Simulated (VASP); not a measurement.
# Si16C (a cell with a defect) in VASP: further runs

Runs on Si16C (a cell with a defect). Level: PBE. Tasks: single point.

Everything below comes from runs of VASP 6.6.1. Logs are shortened: lines on timing, memory, paths and dates and some standing lists are left out, and cuts for length are marked.

**1. The cell of the first run**

The cell holds a defect, 17 atoms: a = 7.679 Å, b = 7.679 Å, c = 7.679 Å, α = 60.00°, β = 60.00°, γ = 60.00°.

**2. Single point, PBE, collinear spin**

INCAR reads:

```
SYSTEM = Si16C
PREC     = Accurate       ! precision mode
ENCUT    = 520            ! plane-wave cutoff, eV
EDIFF    = 1E-6           ! SCF threshold, eV
ISMEAR   = -1             ! smearing method
SIGMA    = 0.02           ! smearing width, eV
LREAL    = Auto         
LASPH    = .TRUE.         ! aspherical terms in the spheres
NELM     = 150            ! most SCF steps
ALGO     = Normal         ! electronic algorithm
ISIF     = 2              ! what is computed and relaxed
LWAVE    = .FALSE.        ! write WAVECAR
LCHARG   = .TRUE.         ! write CHGCAR
ISPIN    = 2              ! spin polarisation
MAGMOM   = 0 0 0 0 0 0 0 0 0 0 0 0 0 0 0 0 1 ! initial moments
LORBIT   = 11             ! projections on sites
GGA      = PE             ! functional
LELF     = .TRUE.         ! ELF
LVHAR    = .TRUE.       
NBANDS   = 52             ! bands
```

KPOINTS reads:

```
regular mesh
0
G
  2 2 2
  0 0 0
```

POSCAR reads:

```
Si16C
1.0
    0.0000000000      5.4300000000      5.4300000000
    5.4300000000      0.0000000000      5.4300000000
    5.4300000000      5.4300000000      0.0000000000
Si C
16 1
Direct
    0.0254696133     -0.1086740331      0.0085267035
    0.1506445672      0.0747513812      0.0696132597
   -0.0077716390      0.0584898711      0.4620810313
    0.0140976059      0.2343186004      0.6241160221
    0.0607182320      0.4492817680     -0.0637569061
    0.2021362799      0.3367034991      0.2517863720
   -0.0861325967      0.5447882136      0.6435174954
    0.2170994475      0.6600276243      0.5783701657
    0.5419429098     -0.0086832413     -0.0587200737
    0.5828545120      0.1986924494      0.0573296501
    0.4438305709      0.1109208103      0.4354696133
    0.6031583794      0.1926058932      0.5617955801
    0.4737476980      0.5867311234      0.0283149171
    0.7084990792      0.6471178637      0.0962707182
    0.6482320442      0.4872928177      0.4870718232
    0.5850000000      0.7270441989      0.6367679558
    0.1808747698      0.6105432781      1.1658839779
```

Potentials or basis: VASP PAW PBE potentials, release 64 (Si, C).

Started as:

```bash
cat potpaw_PBE.64/Si/POTCAR potpaw_PBE.64/C/POTCAR > POTCAR
mpirun -np 1 vasp_std > vasp.out
```

OUTCAR:

```text
SYSTEM = Si16C
   PREC = Accurate
   ENCUT = 520
   EDIFF = 1E-6
   ISMEAR = -1
   LREAL = Auto
   LASPH = .TRUE.
   NELM = 150
   ISIF = 2
   ISPIN = 2
   LORBIT = 11
   GGA = PE

 ion  position               nearest neighbor table
   1  0.025  0.891  0.009-  17 1.95   2 2.37   4 2.81  10 2.98  13 3.08
   2  0.151  0.075  0.070-   5 2.36   1 2.37   9 2.48   3 2.59
   3  0.992  0.058  0.462-   4 2.35  12 2.45   8 2.58   2 2.59   6 2.68  15 3.05
   4  0.014  0.234  0.624-   7 2.17   3 2.35   6 2.37  11 2.71   1 2.81  15 2.87
   5  0.061  0.449  0.936-  14 2.36   2 2.36   8 2.41   7 2.63   6 2.72
   6  0.202  0.337  0.252-  17 1.81  11 2.32   4 2.37  10 2.45   3 2.68   5 2.72  13 2.85
   7  0.914  0.545  0.644-   4 2.17  16 2.21   8 2.63   5 2.63  15 3.11
   8  0.217  0.660  0.578-   5 2.41   3 2.58   7 2.63  15 2.73
   9  0.542  0.991  0.941-  14 2.24  10 2.37  12 2.44   2 2.48  13 3.09
  10  0.583  0.199  0.057-   9 2.37  11 2.39   6 2.45  13 2.58   1 2.98
  11  0.444  0.111  0.435-  12 2.32   6 2.32  10 2.39  16 2.49   4 2.71
  12  0.603  0.193  0.562-  15 2.20  11 2.32   9 2.44   3 2.45
  13  0.474  0.587  0.028-  17 1.90  14 2.40  16 2.46  10 2.58   6 2.85   1 3.08   9 3.09
  14  0.708  0.647  0.096-   9 2.24   5 2.36  13 2.40  15 2.49
  15  0.648  0.487  0.487-  12 2.20  16 2.37  14 2.49   8 2.73   4 2.87   3 3.05   7 3.11
  16  0.585  0.727  0.637-   7 2.21  15 2.37  13 2.46  11 2.49
  17  0.181  0.611  0.166-   6 1.81  13 1.90   1 1.95

  LATTYP: Found a face centered cubic cell.
 ALAT       =    10.8600000000

  Lattice vectors:

 A1 = (   0.0000000000,   5.4300000000,   5.4300000000)
 A2 = (   5.4300000000,   0.0000000000,   5.4300000000)
 A3 = (   5.4300000000,   5.4300000000,   0.0000000000)

Analysis of symmetry for initial positions (statically):
=====================================================================
 Subroutine PRICEL returns:
 Original cell was already a primitive cell.

 Routine SETGRP: Setting up the symmetry group for a
 face centered cubic supercell.

 Subroutine GETGRP returns: Found  1 space group operations
 (whereof  1 operations were pure point group operations)
 out of a pool of 48 trial point group operations.

The static configuration has the point symmetry C_1 .

Analysis of symmetry for dynamics (positions and initial velocities):
=====================================================================
 Subroutine PRICEL returns:
 Original cell was already a primitive cell.

 Routine SETGRP: Setting up the symmetry group for a
 face centered cubic supercell.

 Subroutine GETGRP returns: Found  1 space group operations
[... 173 lines left out ...]
  ---------------------------------------------------
  free energy    TOTEN  =       -85.62966444 eV

  energy without entropy =      -85.62026478  energy(sigma->0) =      -85.62496461

 E-fermi :   6.1445     XC(G=0):  -9.6893

 val. band max:        6.1064867757   @ k =   0.0000   0.0000   0.0000
 cond. band min:       6.1601839242   @ k =   0.5000   0.0000   0.0000
 fundamental gap:      0.0536971485
 Fermi energy:         6.1445055605

 spin component 1

 k-point     1 :       0.0000    0.0000    0.0000
  band No.  band energies     occupation
      1      -7.0159      1.00000
      2      -5.3519      1.00000
      3      -4.2634      1.00000
      4      -3.8223      1.00000
      5      -3.5740      1.00000
      6      -3.2713      1.00000
[... 381 lines left out ...]
     45       9.4384      0.00000
     46       9.7619      0.00000
 Fermi energy:         6.1445055605

 spin component 2

 k-point     1 :       0.0000    0.0000    0.0000
  band No.  band energies     occupation
      1      -7.0159      1.00000
      2      -5.3518      1.00000
      3      -4.2634      1.00000
      4      -3.8223      1.00000
      5      -3.5740      1.00000
      6      -3.2713      1.00000
[... 381 lines left out ...]
     45       9.4384      0.00000
     46       9.7619      0.00000
 [bands above 46 left out]

------------------------ aborting loop because EDIFF is reached ----------------------------------------

  FORCE on cell =-STRESS in cart. coord.  units (eV):
  Direction    XX          YY          ZZ          XY          YZ          ZX
  --------------------------------------------------------------------------------------
  -------------------------------------------------------------------------------------
  Total        2.9083656     -6.0713436      1.5886058     -0.1755110     -0.8085508      6.4647462
  in kB       14.5522481    -30.3784710      7.9487210     -0.8781836     -4.0456508     32.3468933
  external PRESSURE =      -2.6258339 kB  Pullay stress =       0.0000000 kB

 VOLUME and BASIS-vectors are now :
 -----------------------------------------------------------------------------
  energy-cutoff  :      520.00
  volume of cell :      320.21
      direct lattice vectors                 reciprocal lattice vectors
     0.000000000  5.430000000  5.430000000    -0.092081031  0.092081031  0.092081031
     5.430000000  0.000000000  5.430000000     0.092081031 -0.092081031  0.092081031
     5.430000000  5.430000000  0.000000000     0.092081031  0.092081031 -0.092081031

 POSITION                                       TOTAL-FORCE (eV/Angst)
 -----------------------------------------------------------------------------------
      4.88620      0.18460      4.97820         0.048998      0.689805     -0.597802
      0.78390      1.19600      1.22390         0.422147      0.694614      0.294096
      2.82670      7.89690      5.70540        -1.638846      0.025381     -0.489618
      4.66130      3.46550      1.34890        -1.640911      1.350907     -1.548886
      7.52340      5.41350      2.76930        -0.227317     -0.497162      0.422664
      3.19550      2.46480      2.92590        -0.241668     -1.975913      0.038636
[... 9 lines left out ...]
      7.40550      6.63420      7.12440         1.154360     -1.147167     -0.648885
      4.21600      1.88290      4.29740         0.987011     -0.958838      1.650930
 -----------------------------------------------------------------------------------
    total drift:                                0.006896     -0.002064     -0.003382

  FREE ENERGIE OF THE ION-ELECTRON SYSTEM (eV)
  ---------------------------------------------------
  free  energy   TOTEN  =       -85.6296644394 eV

  energy  without entropy=      -85.6202647771  energy(sigma->0) =      -85.62496461

 total charge

# of ion       s       p       d       tot
------------------------------------------
    1        0.822   0.734   0.000   1.556
    2        0.785   0.835   0.000   1.621
    3        0.784   0.803   0.000   1.587
    4        0.792   0.871   0.000   1.663
    5        0.780   0.859   0.000   1.638
    6        0.780   0.882   0.000   1.662
[... 9 lines left out ...]
   16        0.766   0.895   0.000   1.660
   17        0.898   1.488   0.000   2.385
--------------------------------------------------
tot         13.442  15.049   0.000  28.491

 magnetization (x)

# of ion       s       p       d       tot
------------------------------------------
    1        0.000   0.000   0.000   0.000
    2        0.000   0.000   0.000   0.000
    3        0.000   0.000   0.000   0.000
    4        0.000   0.000   0.000   0.000
    5       -0.000   0.000   0.000   0.000
    6       -0.000  -0.000   0.000  -0.000
[... 9 lines left out ...]
   16       -0.000   0.000   0.000   0.000
   17        0.000   0.000   0.000   0.000
--------------------------------------------------
tot          0.000   0.000   0.000   0.000
```

stdout:

```text
POSCAR found type information on POSCAR SiC
 POSCAR found :  2 types and      17 ions
 scaLAPACK will be used
 LDA part: xc-table for (Slater+PW92), standard interpolation
 POSCAR, INCAR and KPOINTS ok, starting setup
 FFT: planning ... GRIDC
 FFT: planning ... GRID_SOFT
 FFT: planning ... GRID
 WAVECAR not read
 entering main loop
```

It took 14 min on 1 thread of Intel Xeon 6975P-C (Granite Rapids), shared host; peak memory 0.71 GiB.

Results:

```
Free energy                                           : -85.6297 eV
Pressure                                              : -0.3 GPa
Largest force                                         : 3.048 eV/Å
Band gap on the k mesh                                : zero (filled and empty bands overlap)
Net moment                                            : 0.00 μB per cell
Valence electrons inside the program's atomic spheres : Si 1.56, 1.62, 1.59, 1.66, 1.64, 1.67, 1.65, 1.68 (each value once); C 2.38
```

Forces in eV/Å, atoms in the order of the input:
```
Si   0.049  0.690 -0.598
Si   0.422  0.695  0.294
Si  -1.639  0.025 -0.490
Si  -1.641  1.351 -1.549
Si  -0.227 -0.497  0.423
Si  -0.242 -1.976  0.039
Si   0.660  1.362  2.646
Si   0.440 -0.301 -0.465
Si   1.070 -1.494  0.177
Si   0.004  0.500  0.585
Si  -0.230  1.512 -0.717
Si  -0.746  1.390 -1.127
Si  -0.934 -0.677 -0.607
Si  -0.265  1.262 -0.837
Si   1.139 -1.736  1.224
Si   1.154 -1.147 -0.649
C    0.987 -0.959  1.651
```

Stress tensor (GPa, compression positive):
```
 1.46 -0.09  3.23
-0.09 -3.04 -0.40
 3.23 -0.40  0.79
```

Levels at points of the mesh, in eV from the Fermi level:
Spin up:
```
           k point  band 32  band 33  band 34  band 35  band 36  band 37
(0.00, 0.00, 0.00)    -0.46    -0.28    -0.04     0.17     0.24     0.43
(0.50, 0.00, 0.00)    -0.59    -0.50    -0.14     0.02     0.51     0.72
(0.00, 0.50, 0.00)    -0.63    -0.43    -0.04     0.38     0.69     0.87
(0.00, 0.00, 0.50)    -1.05    -0.49    -0.19    -0.11     0.55     0.72
(0.50, 0.50, 0.50)    -0.48    -0.35    -0.14     0.07     0.55     0.84
(0.50, 0.50, 0.00)    -0.71    -0.38    -0.04     0.21     0.57     1.12
(0.00, 0.50, 0.50)    -0.73    -0.46     0.12     0.32     0.54     0.85
(0.50, 0.00, 0.50)    -0.74    -0.38    -0.14     0.20     0.84     1.00
```
Spin down:
| k point | band 31 | band 32 | band 33 | band 34 | band 35 | band 36 | band 37 | band 38 |
| --- | --- | --- | --- | --- | --- | --- | --- | --- |
| (0.00, 0.00, 0.00) | -0.71 | -0.46 | -0.28 | -0.04 | 0.17 | 0.24 | 0.43 | 0.57 |
| (0.50, 0.00, 0.00) | -0.86 | -0.59 | -0.50 | -0.14 | 0.02 | 0.51 | 0.72 | 0.98 |
| (0.00, 0.50, 0.00) | -1.09 | -0.63 | -0.43 | -0.04 | 0.38 | 0.69 | 0.87 | 0.95 |
| (0.00, 0.00, 0.50) | -1.14 | -1.05 | -0.49 | -0.19 | -0.11 | 0.55 | 0.72 | 1.18 |
| (0.50, 0.50, 0.50) | -0.93 | -0.48 | -0.35 | -0.14 | 0.07 | 0.55 | 0.84 | 0.99 |
| (0.50, 0.50, 0.00) | -0.83 | -0.71 | -0.38 | -0.04 | 0.21 | 0.57 | 1.12 | 1.26 |
| (0.00, 0.50, 0.50) | -1.18 | -0.73 | -0.46 | 0.12 | 0.32 | 0.54 | 0.85 | 1.21 |
| (0.50, 0.00, 0.50) | -1.05 | -0.74 | -0.38 | -0.14 | 0.20 | 0.84 | 1.00 | 1.21 |

Caveat: the k points lie up to 0.50 Å⁻¹ apart; the atoms stand as in a frame of molecular dynamics.

[end of part 1 of 2]

The gap in the log of VASP goes by the Fermi energy; the results here count the filled bands.